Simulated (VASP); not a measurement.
# Y (R-3m) in VASP: notebook, part 3 of 3

VASP 6.6.1. Earlier steps stand in the parts before.

### Step 5. Single point, r2SCAN

Contents of POSCAR:

```
Y
1.0
    0.9716656879      3.0538064476      3.0538064476
    3.0538064476      0.9716656879      3.0538064476
    3.0538064476      3.0538064476      0.9716656879
Y
1
Direct
    0.0000000000      0.0000000000      0.0000000000
```

Contents of INCAR.step1:

```
SYSTEM = Y
ALGO     = Normal         ! electronic algorithm
EDIFF    = 1E-4           ! SCF threshold, eV
ENCUT    = 520            ! plane-wave cutoff, eV
GGA      = PE             ! functional
ISMEAR   = 0              ! smearing method
LASPH    = .TRUE.         ! aspherical terms in the spheres
LCHARG   = .FALSE.        ! write CHGCAR
LREAL    = .FALSE.        ! projectors in reciprocal space
LWAVE    = .TRUE.         ! write WAVECAR
NBANDS   = 12             ! bands
NELM     = 100            ! most SCF steps
PREC     = Accurate       ! precision mode
SIGMA    = 0.15           ! smearing width, eV
```

Contents of INCAR.step2:

```
SYSTEM = Y
ALGO     = Normal         ! electronic algorithm
EDIFF    = 1E-6           ! SCF threshold, eV
ENCUT    = 520            ! plane-wave cutoff, eV
ISIF     = 2              ! what is computed and relaxed
ISMEAR   = 0              ! smearing method
ISTART   = 1            
LASPH    = .TRUE.         ! aspherical terms in the spheres
LCHARG   = .FALSE.        ! write CHGCAR
LMIXTAU  = .TRUE.       
LREAL    = .FALSE.        ! projectors in reciprocal space
LWAVE    = .FALSE.        ! write WAVECAR
METAGGA  = R2SCAN         ! meta-GGA
NBANDS   = 12             ! bands
NELM     = 100            ! most SCF steps
PREC     = Accurate       ! precision mode
SIGMA    = 0.15           ! smearing width, eV
```

Contents of KPOINTS:

```
k-points
0
G
  18 18 18
  0 0 0
```

Potentials or basis: VASP PAW PBE potentials, release 64 (Y_sv).

Launch:

```sh
$ cat potpaw_PBE.64/Y_sv/POTCAR > POTCAR
$ cp INCAR.step1 INCAR
$ mpirun -np 1 vasp_std > vasp.out
$ cp INCAR.step2 INCAR
$ mpirun -np 1 vasp_std > vasp.out
```

OUTCAR:

```text
SYSTEM = Y
   EDIFF = 1E-6
   ENCUT = 520
   ISIF = 2
   ISMEAR = 0
   ISTART = 1
   LASPH = .TRUE.
   LREAL = .FALSE.
   METAGGA = R2SCAN
   NELM = 100
   PREC = Accurate

 ion  position               nearest neighbor table
   1  0.000  0.000  0.000-

  LATTYP: Found a trigonal (rhomboedric) cell.
 ALAT       =     4.4266919757
 COS(alpha) =     0.7787610620

  Lattice vectors:

 A1 = (   0.9716656879,   3.0538064476,   3.0538064476)
 A2 = (   3.0538064476,   0.9716656879,   3.0538064476)
 A3 = (   3.0538064476,   3.0538064476,   0.9716656879)

Analysis of symmetry for initial positions (statically):
=====================================================================
 Subroutine PRICEL returns:
 Original cell was already a primitive cell.

 Routine SETGRP: Setting up the symmetry group for a
 trigonal (rhombohedral) supercell.

 Subroutine GETGRP returns: Found 12 space group operations
 (whereof 12 operations were pure point group operations)
 out of a pool of 12 trial point group operations.

The static configuration has the point symmetry D_3d.

Analysis of symmetry for dynamics (positions and initial velocities):
=====================================================================
 Subroutine PRICEL returns:
 Original cell was already a primitive cell.

 Routine SETGRP: Setting up the symmetry group for a
 trigonal (rhombohedral) supercell.

 Subroutine GETGRP returns: Found 12 space group operations
 (whereof 12 operations were pure point group operations)
 out of a pool of 12 trial point group operations.

The dynamic configuration has the point symmetry D_3d.

 Subroutine INISYM returns: Found 12 space group operations
 (whereof 12 operations are pure point group operations),
 and found     1 'primitive' translations

----------------------------------------------------------------------------------------

                                     Primitive cell

  volume of cell :      30.6909

  direct lattice vectors                    reciprocal lattice vectors
     0.971665688  3.053806448  3.053806448    -0.273097507  0.207177419  0.207177419
     3.053806448  0.971665688  3.053806448     0.207177419 -0.273097507  0.207177419
     3.053806448  3.053806448  0.971665688     0.207177419  0.207177419 -0.273097507

  length of vectors
     4.426691976  4.426691976  4.426691976     0.400533662  0.400533662  0.400533662

  position of ions in fractional coordinates (direct lattice)
     0.000000000  0.000000000  0.000000000

  ion indices of the primitive-cell ions
   primitive index   ion index
                 1           1

----------------------------------------------------------------------------------------

 KPOINTS: k-points

Automatic generation of k-mesh.
 Grid dimensions read from file:
 generate k-points for:   18   18   18

 Generating k-lattice:

  Cartesian coordinates                     Fractional coordinates (reciprocal lattice)
    -0.015172084  0.011509857  0.011509857     0.055555556  0.000000000  0.000000000
     0.011509857 -0.015172084  0.011509857     0.000000000  0.055555556  0.000000000
     0.011509857  0.011509857 -0.015172084     0.000000000  0.000000000  0.055555556

  Length of vectors
     0.022251870  0.022251870  0.022251870

  Shift w.r.t. Gamma in fractional coordinates (k-lattice)
     0.000000000  0.000000000  0.000000000

 Subroutine IBZKPT returns following result:
 ===========================================

 Found    580 irreducible k-points:

 Following reciprocal coordinates:
            Coordinates               Weight
  0.000000  0.000000  0.000000      1.000000
  0.055556  0.000000  0.000000      6.000000
  0.111111  0.000000  0.000000      6.000000
  0.166667  0.000000  0.000000      6.000000
  0.222222  0.000000  0.000000      6.000000
  0.277778  0.000000  0.000000      6.000000
[... 16 lines left out ...]
 -0.277778  0.055556 -0.000000     12.000000
 -0.222222  0.055556 -0.000000     12.000000
 [... further k-points ...]
   k-points           NKPTS =    580   k-points in BZ     NKDIM =    580   number of bands    NBANDS=     12
   number of dos      NEDOS =    301   number of ions     NIONS =      1
   total plane-waves  NPLWV =  46656
   dimension x,y,z NGX =    36 NGY =   36 NGZ =   36
   dimension x,y,z NGXF=    72 NGYF=   72 NGZF=   72
   ions per type =               1
   NGX,Y,Z   is equivalent  to a cutoff of  13.52, 13.52, 13.52 a.u.
   NGXF,Y,Z  is equivalent  to a cutoff of  27.04, 27.04, 27.04 a.u.
 SYSTEM =  Y
   PREC   = accura    normal or accurate (medium, high low for compatibility)
   ISTART =      1    job   : 0-new  1-cont  2-samecut
   ICHARG =      0    charge: 1-file 2-atom 10-const
   ISPIN  =      1    spin polarized calculation?
   LNONCOLLINEAR =      F non collinear calculations
   LSORBIT =      F    spin-orbit coupling
   LASPH  =      T    aspherical Exc in radial PAW
   ENCUT  =  520.0 eV  38.22 Ry    6.18 a.u.   8.23  8.23  8.23*2*pi/ulx,y,z
   NELM   =    100;   NELMIN=  2; NELMDL=  0     # of ELM steps
   EDIFF  = 0.1E-05   stopping-criterion for ELM
   LREAL  =      F    real-space projection
   EDIFFG = 0.1E-04   stopping-criterion for IOM
   NSW    =      0    number of steps for IOM
   IBRION =     -1    ionic relax: 0-MD 1-quasi-New 2-CG
   NFREE  =      0    steps in history (QN), initial steepest desc. (CG)
   ISIF   =      2    stress and relaxation
   ISYM   =      2    0-nonsym 1-usesym 2-fastsym
   POTIM  = 0.5000    time-step for ionic-motion
   TEBEG  =    0.0;   TEEND  =   0.0 temperature during run
   PSTRESS=    0.0 pullay stress
   NELECT =      11.0000    total number of electrons
   NUPDOWN=      -1.0000    fix difference up-down
   EMIN   =  10.00;   EMAX   =-10.00  energy-range for DOS
   EFERMI =   0.00;   METHOD = LEGACY
   ISMEAR =     0;   SIGMA  =   0.15  broadening in eV -4-tet -1-fermi 0-gaus
   EFERMI_NEDOS =   21; number of points for ismear=-14 and -15
   IALGO  =     38    algorithm
   IMIX   =      4    mixing-type and parameters
     AMIX     =   0.40;   BMIX     =  1.00
     AMIX_MAG =   1.60;   BMIX_MAG =  1.00
  volume/ion in A,a.u.               =      30.69       207.11
  Fermi-wavevector in a.u.,A,eV,Ry     =   1.162883  2.197530 18.399114  1.352297
  Thomas-Fermi vector in A             =   2.299439
   LORBIT       =      0    0 simple, 1 ext, 2 COOP (PROOUT), +10 PAW based schemes
   METAGGA = R2SCAN    functional components
   LHFCALC =     F    Hartree Fock is set to
   AEXX    =    0.0000 exact exchange contribution
   IVDW    =     0    specifies the selected vdW correction
   LEPSILON=     F    determine dielectric tensor
   LRPA    =     F    only Hartree local field effects (RPA)
 non-spin polarized calculation
 Gauss-broadening in eV      SIGMA  =   0.15
  energy-cutoff  :      520.00
  volume of cell :       30.69
 maximum number of plane-waves:       853
 NGX is ok and might be reduce to    36

 number of electron      11.0000000 magnetization

 Free energy of the ion-electron system (eV)
  ---------------------------------------------------
  ext. energy  EPLUGINS =         0.00000000
  ---------------------------------------------------
  free energy    TOTEN  =       -18.89405512 eV

  energy without entropy =      -18.87439859  energy(sigma->0) =      -18.88422685

 E-fermi :   2.8239     XC(G=0): -10.1485

 val. band max:        2.8212448816   @ k =  -0.0556   0.1111   0.0556
 cond. band min:       2.8281370992   @ k =  -0.1111   0.0556   0.0000
 fundamental gap:      0.0068922176
 Fermi energy:         2.8238991910

 k-point     1 :       0.0000    0.0000    0.0000
  band No.  band energies     occupation
      1     -41.0893      2.00000
      2     -20.3047      2.00000
      3     -19.2359      2.00000
      4     -19.2359      2.00000
      5      -1.2767      2.00000
      6       2.1527      2.00000
      7       5.6062      0.00000
      8       5.6062      0.00000
      9       9.1049      0.00000
     10       9.7135      0.00000
     11       9.7135      0.00000
     12      15.0609      0.00000
[... 331 lines left out ...]
 k-point    24 :      -0.2222    0.0556   -0.0000
  band No.  band energies     occupation
      1     -40.8616      2.00000
      2     -20.5334      2.00000
      3     -20.0980      2.00000
      4     -19.5459      2.00000
      5       0.7069      2.00000
      6       3.0170      0.06861
      7       4.5827      0.00000
      8       5.1229      0.00000
      9       8.2334      0.00000
     10       8.5846      0.00000
     11      13.3236      0.00000
     12      16.9404      0.00000

 [... further k-points ...]

------------------------ aborting loop because EDIFF is reached ----------------------------------------

  FORCE on cell =-STRESS in cart. coord.  units (eV):
  Direction    XX          YY          ZZ          XY          YZ          ZX
  --------------------------------------------------------------------------------------
  -------------------------------------------------------------------------------------
  Total        1.9601718      1.9601718      1.9601718     -2.2951671     -2.2951671     -2.2951671
  in kB      102.3282479    102.3282479    102.3282479   -119.8162485   -119.8162485   -119.8162485
  external PRESSURE =     102.3282479 kB  Pullay stress =       0.0000000 kB

 VOLUME and BASIS-vectors are now :
 -----------------------------------------------------------------------------
  energy-cutoff  :      520.00
  volume of cell :       30.69
      direct lattice vectors                 reciprocal lattice vectors
     0.971665688  3.053806448  3.053806448    -0.273097507  0.207177419  0.207177419
     3.053806448  0.971665688  3.053806448     0.207177419 -0.273097507  0.207177419
     3.053806448  3.053806448  0.971665688     0.207177419  0.207177419 -0.273097507

 POSITION                                       TOTAL-FORCE (eV/Angst)
 -----------------------------------------------------------------------------------
      0.00000      0.00000      0.00000        -0.000000      0.000000     -0.000000
 -----------------------------------------------------------------------------------
    total drift:                               -0.000000     -0.000000      0.000000

  FREE ENERGIE OF THE ION-ELECTRON SYSTEM (eV)
  ---------------------------------------------------
  free  energy   TOTEN  =       -18.8940551224 eV

  energy  without entropy=      -18.8743985865  energy(sigma->0) =      -18.88422685
```

Wall time 15 min (1 thread of Intel Xeon Platinum 8488C (Sapphire Rapids), shared host); peak memory 0.44 GiB.

Results:

```
Free energy            : -18.8941 eV
Pressure               : 10.2 GPa
Band gap on the k mesh : zero (an odd number of electrons rules out a gap without spin polarisation)
```

Levels at points of the mesh, in eV from the Fermi level:
| k point | band 2 | band 3 | band 4 | band 5 | band 6 | band 7 | band 8 | band 9 | band 10 | band 11 |
| --- | --- | --- | --- | --- | --- | --- | --- | --- | --- | --- |
| (0.00, 0.00, 0.00) | -23.13 | -22.06 | -22.06 | -4.10 | -0.67 | 2.78 | 2.78 | 6.28 | 6.89 | 6.89 |
| (0.50, 0.00, 0.00) | -24.47 | -22.72 | -22.60 | -2.02 | -0.22 | 3.34 | 3.44 | 5.16 | 9.39 | 9.41 |
| (0.50, 0.50, 0.00) | -24.46 | -22.75 | -22.60 | -2.00 | -1.00 | 4.20 | 5.06 | 5.72 | 7.66 | 9.40 |
| (0.50, 0.50, 0.50) | -23.23 | -22.06 | -22.06 | -2.64 | -0.78 | 2.75 | 2.75 | 4.01 | 7.05 | 7.05 |

Caveat: the cell stands under pressure; the PAW data sets were made with another functional, which shifts forces and pressure a little.

### Step 6. Overview

```tsv
cell	gap on the mesh (eV)	pressure (GPa)
a = 3.155 Å, angles 82.7°, 1 atom	none	4.4
a = 3.349 Å, angles 67.3°, 1 atom	none	3.7
a = 3.761 Å, angles 52.2°, 1 atom	none	4.1
a = 4.427 Å, angles 38.9°, 1 atom	none	10.2
```

Alike in all rows: task single point; level r2SCAN; potentials or basis VASP PAW PBE potentials, release 64 (Y_sv); no spin polarisation; k mesh 18 × 18 × 18; cutoff (eV) 520; smearing gaussian 0.15 eV.

Caveats: the cell stands under pressure; the PAW data sets were made with another functional, which shifts forces and pressure a little.

Total energies depend on the potentials used, so only differences within one code and one set of settings carry meaning.
